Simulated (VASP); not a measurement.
# Cu in VASP: single point with PBE

Aim: the single point of Cu with PBE.

All numbers are computed with VASP 6.6.1; they aren't measurements. Logs are shortened: lines on timing, memory, paths and dates and some standing lists are left out, and cuts for length are marked.

**1. The cell of the first run**

The cell holds a slab with vacuum, 19 atoms: a = 2.567 Å, b = 6.791 Å, c = 27.574 Å, α = 90.00°, β = 90.00°, γ = 100.89°.

**2. Single point, PBE**

File INCAR:

```
ALGO = Normal
DIPOL = 0.5 0.5 0.500
EDIFF = 1E-6
ENCUT = 520
GGA = PE
IDIPOL = 3
ISIF = 2
ISMEAR = 0
ISYM = 0
LASPH = T
LCHARG = F
LDIPOL = T
LREAL = Auto
LUSENCCL = F
LWAVE = F
NBANDS = 120
NELM = 100
PREC = Accurate
SIGMA = 0.1
```

File KPOINTS:

```
k-points
0
Gamma
  14 5 1
```

File POSCAR:

```
Cu
1.0
    2.5666196053      0.0000000000      0.0000000000
   -1.2833098027      6.6682733402      0.0000000000
    0.0000000000      0.0000000000     27.5738167938
Cu
19
Direct
    0.1851851852      0.3703703704      0.2719971651
    0.3703703704      0.7407407407      0.2973308135
    0.5555555556      0.1111111111      0.3226644618
    0.7407407407      0.4814814815      0.3479981101
    0.9259259259      0.8518518519      0.3733317584
    0.1111111111      0.2222222222      0.3986654067
    0.2962962963      0.5925925926      0.4239990550
    0.4814814815      0.9629629630      0.4493327034
    0.6666666667      0.3333333333      0.4746663517
    0.8518518519      0.7037037037      0.5000000000
    0.0370370370      0.0740740741      0.5253336483
    0.2222222222      0.4444444444      0.5506672966
    0.4074074074      0.8148148148      0.5760009450
    0.5925925926      0.1851851852      0.6013345933
    0.7777777778      0.5555555556      0.6266682416
    0.9629629630      0.9259259259      0.6520018899
    0.1481481481      0.2962962963      0.6773355382
    0.3333333333      0.6666666667      0.7026691865
    0.5185185185      0.0370370370      0.7280028349
```

Potentials or basis: VASP PAW PBE potentials, release 64 (Cu).

Started as:

```sh
> cat potpaw_PBE.64/Cu/POTCAR > POTCAR
> mpirun -np 1 vasp_std > vasp.out
```

OUTCAR:

```text
EDIFF = 1E-6
   ENCUT = 520
   GGA = PE
   ISIF = 2
   ISMEAR = 0
   ISYM = 0
   LASPH = T
   LREAL = Auto
   NELM = 100
   PREC = Accurate

 ion  position               nearest neighbor table
   1  0.185  0.370  0.272-   2 2.57   4 2.57   3 2.57   4 2.57   3 2.57
   2  0.370  0.741  0.297-   5 2.57   4 2.57   5 2.57   4 2.57   3 2.57   1 2.57
   3  0.556  0.111  0.323-   6 2.57   6 2.57   5 2.57   5 2.57   4 2.57   2 2.57   1 2.57   1 2.57

   4  0.741  0.481  0.348-   7 2.57   7 2.57   2 2.57   2 2.57   6 2.57   6 2.57   3 2.57   5 2.57
                             1 2.57   1 2.57
   5  0.926  0.852  0.373-   2 2.57   3 2.57   2 2.57   3 2.57   6 2.57   7 2.57   7 2.57   4 2.57
                             8 2.57   8 2.57
   6  0.111  0.222  0.399-   3 2.57   3 2.57   5 2.57   4 2.57   4 2.57   7 2.57   8 2.57   8 2.57
                             9 2.57   9 2.57
   7  0.296  0.593  0.424-   4 2.57   4 2.57   5 2.57   5 2.57   6 2.57   8 2.57  10 2.57   9 2.57
                            10 2.57   9 2.57
   8  0.481  0.963  0.449-  11 2.57  11 2.57   9 2.57  10 2.57  10 2.57   6 2.57   6 2.57   7 2.57
                             5 2.57   5 2.57
   9  0.667  0.333  0.475-  12 2.57  12 2.57  11 2.57  11 2.57   8 2.57  10 2.57   6 2.57   7 2.57
                             6 2.57   7 2.57
  10  0.852  0.704  0.500-   8 2.57  12 2.57  12 2.57   8 2.57  11 2.57   9 2.57  13 2.57   7 2.57
                             7 2.57  13 2.57
  11  0.037  0.074  0.525-   8 2.57   8 2.57   9 2.57   9 2.57  12 2.57  10 2.57  14 2.57  13 2.57
                            14 2.57  13 2.57
  12  0.222  0.444  0.551-   9 2.57   9 2.57  11 2.57  10 2.57  10 2.57  14 2.57  14 2.57  13 2.57
                            15 2.57  15 2.57
  13  0.407  0.815  0.576-  16 2.57  16 2.57  15 2.57  15 2.57  14 2.57  12 2.57  10 2.57  11 2.57
                            10 2.57  11 2.57
  14  0.593  0.185  0.601-  17 2.57  17 2.57  16 2.57  16 2.57  15 2.57  13 2.57  12 2.57  12 2.57
                            11 2.57  11 2.57
  15  0.778  0.556  0.627-  18 2.57  18 2.57  13 2.57  13 2.57  16 2.57  17 2.57  17 2.57  14 2.57
                            12 2.57  12 2.57
  16  0.963  0.926  0.652-  13 2.57  13 2.57  18 2.57  18 2.57  15 2.57  14 2.57  14 2.57  17 2.57
                            19 2.57  19 2.57
  17  0.148  0.296  0.677-  14 2.57  14 2.57  15 2.57  15 2.57  16 2.57  18 2.57  19 2.57  19 2.57

  18  0.333  0.667  0.703-  15 2.57  15 2.57  16 2.57  16 2.57  17 2.57  19 2.57
  19  0.519  0.037  0.728-  18 2.57  16 2.57  17 2.57  16 2.57  17 2.57

IMPORTANT INFORMATION: All symmetrisations will be switched off!
NOSYMM: (Re-)initialisation of all symmetry stuff for point group C_1.

----------------------------------------------------------------------------------------

                                     Primitive cell

  volume of cell :     471.9237

  direct lattice vectors                    reciprocal lattice vectors
     2.566619605  0.000000000  0.000000000     0.389617533  0.074981929 -0.000000000
    -1.283309803  6.668273340  0.000000000     0.000000000  0.149963859  0.000000000
     0.000000000  0.000000000 27.573816794     0.000000000 -0.000000000  0.036266289

  length of vectors
     2.566619605  6.790637186 27.573816794     0.396767075  0.149963859  0.036266289

  position of ions in fractional coordinates (direct lattice)
     0.185185185  0.370370370  0.271997165
     0.370370370  0.740740741  0.297330813
     0.555555556  0.111111111  0.322664462
     0.740740741  0.481481481  0.347998110
     0.925925926  0.851851852  0.373331758
     0.111111111  0.222222222  0.398665407
[... 11 lines left out ...]
     0.333333333  0.666666667  0.702669187
     0.518518519  0.037037037  0.728002835

  ion indices of the primitive-cell ions
   primitive index   ion index
                 1           1
                 2           2
                 3           3
                 4           4
                 5           5
                 6           6
[... 11 lines left out ...]
                18          18
                19          19

----------------------------------------------------------------------------------------

 KPOINTS: k-points

Automatic generation of k-mesh.
 Grid dimensions read from file:
 generate k-points for:   14    5    1

 Generating k-lattice:

  Cartesian coordinates                     Fractional coordinates (reciprocal lattice)
     0.027829824  0.005355852 -0.000000000     0.071428571  0.000000000  0.000000000
     0.000000000  0.029992772  0.000000000     0.000000000  0.200000000  0.000000000
     0.000000000 -0.000000000  0.036266289     0.000000000  0.000000000  1.000000000

  Length of vectors
     0.028340505  0.029992772  0.036266289

[... 21 lines left out ...]

 WARNING: IBZKPT: internal override: KBLOWUP is changed to .FALSE.
      ... skipping the blow-up phase ...

 Subroutine IBZKPT returns following result:
 ===========================================

 Found     36 irreducible k-points:

 Following reciprocal coordinates:
            Coordinates               Weight
  0.000000  0.000000  0.000000      1.000000
  0.071429  0.000000  0.000000      2.000000
  0.142857  0.000000  0.000000      2.000000
  0.214286  0.000000  0.000000      2.000000
  0.285714  0.000000  0.000000      2.000000
  0.357143  0.000000  0.000000      2.000000
[... 16 lines left out ...]
  0.000000  0.400000  0.000000      2.000000
  0.071429  0.400000  0.000000      2.000000
 [... further k-points ...]
   k-points           NKPTS =     36   k-points in BZ     NKDIM =     36   number of bands    NBANDS=    120
   number of dos      NEDOS =    301   number of ions     NIONS =     19
   total plane-waves  NPLWV = 226800
   dimension x,y,z NGX =    20 NGY =   54 NGZ =  210
   dimension x,y,z NGXF=    40 NGYF=  108 NGZF=  420
   ions per type =              19
   NGX,Y,Z   is equivalent  to a cutoff of  12.95, 13.22, 12.66 a.u.
   NGXF,Y,Z  is equivalent  to a cutoff of  25.91, 26.44, 25.32 a.u.
 SYSTEM =  unknown system
   PREC   = accura    normal or accurate (medium, high low for compatibility)
   ISTART =      0    job   : 0-new  1-cont  2-samecut
   ICHARG =      2    charge: 1-file 2-atom 10-const
   ISPIN  =      1    spin polarized calculation?
   LNONCOLLINEAR =      F non collinear calculations
   LSORBIT =      F    spin-orbit coupling
   LASPH  =      T    aspherical Exc in radial PAW
   ENCUT  =  520.0 eV  38.22 Ry    6.18 a.u.   4.77 12.63 51.27*2*pi/ulx,y,z
   NELM   =    100;   NELMIN=  2; NELMDL= -5     # of ELM steps
   EDIFF  = 0.1E-05   stopping-criterion for ELM
   LREAL  =      T    real-space projection
   EDIFFG = 0.1E-04   stopping-criterion for IOM
   NSW    =      0    number of steps for IOM
   IBRION =     -1    ionic relax: 0-MD 1-quasi-New 2-CG
   NFREE  =      0    steps in history (QN), initial steepest desc. (CG)
   ISIF   =      2    stress and relaxation
   ISYM   =      0    0-nonsym 1-usesym 2-fastsym
   POTIM  = 0.5000    time-step for ionic-motion
   TEBEG  =    0.0;   TEEND  =   0.0 temperature during run
   PSTRESS=    0.0 pullay stress
   NELECT =     209.0000    total number of electrons
   NUPDOWN=      -1.0000    fix difference up-down
   EMIN   =  10.00;   EMAX   =-10.00  energy-range for DOS
   EFERMI =   0.00;   METHOD = LEGACY
   ISMEAR =     0;   SIGMA  =   0.10  broadening in eV -4-tet -1-fermi 0-gaus
   EFERMI_NEDOS =   21; number of points for ismear=-14 and -15
   IALGO  =     38    algorithm
   IMIX   =      4    mixing-type and parameters
     AMIX     =   0.40;   BMIX     =  1.00
     AMIX_MAG =   1.60;   BMIX_MAG =  1.00
  volume/ion in A,a.u.               =      24.84       167.62
  Fermi-wavevector in a.u.,A,eV,Ry     =   1.247861  2.358116 21.186420  1.557158
  Thomas-Fermi vector in A             =   2.381974
   LORBIT       =      0    0 simple, 1 ext, 2 COOP (PROOUT), +10 PAW based schemes
   GGA     = PE    functional components
   LHFCALC =     F    Hartree Fock is set to
   AEXX    =    0.0000 exact exchange contribution
   IVDW    =     0    specifies the selected vdW correction
   LEPSILON=     F    determine dielectric tensor
   LRPA    =     F    only Hartree local field effects (RPA)
 non-spin polarized calculation
 Gauss-broadening in eV      SIGMA  =   0.10
  energy-cutoff  :      520.00
  volume of cell :      471.92
 maximum number of plane-waves:     12745
   NGX =  9   NGY = 25   NGZ =103

 dipolmoment           0.000000      0.000000     -0.000011 electrons x Angstroem

 number of electron     209.0000131 magnetization

 dipolmoment           0.000000      0.000000      0.000002 electrons x Angstroem

 Free energy of the ion-electron system (eV)
  ---------------------------------------------------
  ext. energy  EPLUGINS =         0.00000000
  ---------------------------------------------------
  free energy    TOTEN  =       -67.50071215 eV

  energy without entropy =      -67.46070532  energy(sigma->0) =      -67.48070873

 E-fermi :   1.3362     XC(G=0):  -6.8313

 val. band max:        1.3354710229   @ k =   0.1429   0.2000   0.0000
 cond. band min:       1.3440342453   @ k =  -0.2857   0.4000   0.0000
 fundamental gap:      0.0085632223
 Fermi energy:         1.3361770250

 k-point     1 :       0.0000    0.0000    0.0000
  band No.  band energies     occupation
      1      -7.7327      2.00000
      2      -7.1186      2.00000
      3      -6.1751      2.00000
      4      -5.0504      2.00000
      5      -4.6485      2.00000
      6      -4.6475      2.00000
[... 2845 lines left out ...]
    115       3.5781      0.00000
    116       3.9005      0.00000

 [... further k-points ...]

 [bands above 116 left out]

------------------------ aborting loop because EDIFF is reached ----------------------------------------

 vacuum level on the upper side and lower side of the slab       (xc-potential included)        -0.179        -0.179

  FORCE on cell =-STRESS in cart. coord.  units (eV):
  Direction    XX          YY          ZZ          XY          YZ          ZX
  --------------------------------------------------------------------------------------
  -------------------------------------------------------------------------------------
  Total       -3.3015236     -3.8685107     -1.5114142      0.0652090     -0.3697518      0.0035077
  in kB      -11.2086473    -13.1335640     -5.1312396      0.2213842     -1.2553046      0.0119085
  external PRESSURE =      -9.8244837 kB  Pullay stress =       0.0000000 kB

 VOLUME and BASIS-vectors are now :
 -----------------------------------------------------------------------------
  energy-cutoff  :      520.00
  volume of cell :      471.92
      direct lattice vectors                 reciprocal lattice vectors
     2.566619605  0.000000000  0.000000000     0.389617533  0.074981929 -0.000000000
    -1.283309803  6.668273340  0.000000000     0.000000000  0.149963859  0.000000000
     0.000000000  0.000000000 27.573816794     0.000000000 -0.000000000  0.036266289

 POSITION                                       TOTAL-FORCE (eV/Angst)
 -----------------------------------------------------------------------------------
     -0.00000      2.46973      7.50000        -0.002835      0.063613      0.433387
      0.00000      4.93946      8.19855        -0.001194     -0.031911      0.148907
      1.28331      0.74092      8.89709         0.000776     -0.047036     -0.253711
      1.28331      3.21065      9.59564         0.003337     -0.000062     -0.288493
      1.28331      5.68038     10.29418         0.001008      0.058218     -0.181179
     -0.00000      1.48184     10.99273         0.000056      0.005783      0.056642
[... 11 lines left out ...]
     -0.00000      4.44552     19.37527         0.001334      0.031913     -0.149263
      1.28331      0.24697     20.07382         0.002793     -0.063850     -0.433836
 -----------------------------------------------------------------------------------
    total drift:                                0.000165     -0.000191     -0.000276

  FREE ENERGIE OF THE ION-ELECTRON SYSTEM (eV)
  ---------------------------------------------------
  free  energy   TOTEN  =       -67.5007121538 eV

  energy  without entropy=      -67.4607053160  energy(sigma->0) =      -67.48070873

 vacuum level on the upper side and lower side of the slab         5.583         5.583
```

Wall time 24 min (1 × NVIDIA H100 80GB with 1 thread of AMD EPYC 7R13 (Zen 3), shared host); peak memory 2.2 GiB.

Results:

```yaml
Free_energy: -67.5007 eV
Largest_force: 0.439 eV/Å
Band_gap_on_the_k_mesh: zero (an odd number of electrons rules out a gap without spin polarisation)
```

Forces on the atoms (eV/Å):
```
Cu  -0.003  0.064  0.433
Cu  -0.001 -0.032  0.149
Cu   0.001 -0.047 -0.254
Cu   0.003  0.000 -0.288
Cu   0.001  0.058 -0.181
Cu   0.000  0.006  0.057
Cu  -0.002 -0.012  0.004
Cu   0.000  0.001 -0.008
Cu   0.002  0.002  0.039
Cu   0.000  0.000  0.000
Cu  -0.001 -0.002 -0.039
Cu   0.000 -0.001  0.008
Cu   0.002  0.012 -0.004
Cu   0.000 -0.006 -0.057
Cu  -0.001 -0.058  0.181
Cu  -0.004  0.000  0.289
Cu  -0.001  0.047  0.254
Cu   0.001  0.032 -0.149
Cu   0.003 -0.064 -0.434
```
